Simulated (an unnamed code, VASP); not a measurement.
C in VASP and in the unnamed code

File INCAR:

```
PREC     = Accurate       # precision mode
ENCUT    = 520            # plane-wave cutoff, eV
EDIFF    = 1E-7           # SCF threshold, eV
ISMEAR   = 0              # smearing method
SIGMA    = 0.01           # smearing width, eV
LREAL    = False          # projectors in reciprocal space
LASPH    = True           # aspherical terms in the spheres
NELM     = 60             # most SCF steps
ALGO     = Normal         # electronic algorithm
ISIF     = 2              # what is computed and relaxed
LWAVE    = False          # write WAVECAR
LCHARG   = False          # write CHGCAR
NBANDS   = 36             # bands
```

File KPOINTS:

```
Automatic mesh
0
Gamma
  18 18 2
```

Contents of POSCAR:

```
C
1.0
    2.4448076730      0.0000000000      0.0000000000
   -1.2224038365      2.1172655521      0.0000000000
    0.0000000000      0.0000000000     20.7271006476
C
12
Direct
    0.0000000000      0.0000000000      0.9196872138
    0.3333333333      0.6666666667      0.9196611085
    0.0000000000      0.0000000000      0.7470055582
    0.3333333333      0.6666666667      0.7469794529
    0.6666666667      0.3333333333      0.2530205471
    0.0000000000      0.0000000000      0.2529944418
    0.6666666667      0.3333333333      0.0803388915
    0.0000000000      0.0000000000      0.0803127862
    0.3333333333      0.6666666667      0.5863538805
    0.6666666667      0.3333333333      0.5863277751
    0.3333333333      0.6666666667      0.4136722249
    0.6666666667      0.3333333333      0.4136461195
```

Input for the unnamed code:

```yaml
crystal:
  lattice:
    - [2.4448076995, 0.0, 0.0]
    - [-1.2224038498, 2.1172655752, 0.0]
    - [0.0, 0.0, 20.727108246]
  atoms:
    - { symbol: C, position: [0.0, 0.0, 0.9196873279] }
    - { symbol: C, position: [0.3333333333, 0.6666666667, 0.9196612247] }
    - { symbol: C, position: [0.0, 0.0, 0.747005442] }
    - { symbol: C, position: [0.3333333333, 0.6666666667, 0.7469793388] }
    - { symbol: C, position: [0.6666666667, 0.3333333333, 0.2530206612] }
    - { symbol: C, position: [0.0, 0.0, 0.252994558] }
    - { symbol: C, position: [0.6666666667, 0.3333333333, 0.0803387753] }
    - { symbol: C, position: [0.0, 0.0, 0.0803126721] }
    - { symbol: C, position: [0.3333333333, 0.6666666667, 0.5863539946] }
    - { symbol: C, position: [0.6666666667, 0.3333333333, 0.5863278913] }
    - { symbol: C, position: [0.3333333333, 0.6666666667, 0.4136721087] }
    - { symbol: C, position: [0.6666666667, 0.3333333333, 0.4136460054] }
basis:
  ecutwfc: 420
kpoints:
  mp_grid: { grid: [18, 18, 2] }
  band_path: { path: [VBM, CBM], npoints: 2 }
hamiltonian:
  xc: lda
scf:
  occupations: { method: gaussian, width: 0.01 }
output:
  forces: true
  stress: true
  eigenvalues: true
checkpoint:
  read: start.run
  write: ck
  compress: false
  write_wavefunctions: false
  write_every: 100000
```

Alike in both runs: task single point; functional LDA; k mesh 18 × 18 × 2; occupations gaussian, width 0.01 eV; no spin polarisation.

|  | VASP | unnamed code |
| --- | --- | --- |
| version | VASP 6.6.1 | unnamed code |
| potentials or method | VASP PAW LDA potentials, release 64 (C) | scalar-relativistic, plane waves, PAW |
| plane-wave cutoff (eV) | 520 | 420 |
| valence electrons in the cell | 48 | 48 |

|  | VASP | unnamed code | unnamed code less VASP |
| --- | --- | --- | --- |
| gap on the k mesh at the Fermi level (eV) | 0.23 | 0.23 | -0.001 |
| least direct gap on the mesh (eV) | 0.23 | 0.23 | 0.000 |
| pressure (GPa) | 0.8 | 0.0 | -0.78 |
| traceless stress, the component that is largest in VASP (GPa) | -0.94 | -0.03 | +0.905 |

LDA's correlation is that of Perdew and Zunger in VASP and of Perdew and Wang (1992) in the unnamed code. The unnamed code's warnings: band edges overlap.

Time and hardware:

- unnamed code: 43 s of wall time on 1 thread of a virtual AMD Turin (Zen 5), started by `dft run input.yaml --threads 1 --pin off --max-ram 2560MiB --backend cpu --events-out ev --progress --plain --runs-dir out`.

Each run was timed once on a host shared with other jobs, which can slow it. A run may also have computed things that aren't shown. The unnamed code was a development build. These times show the scale of the cost.
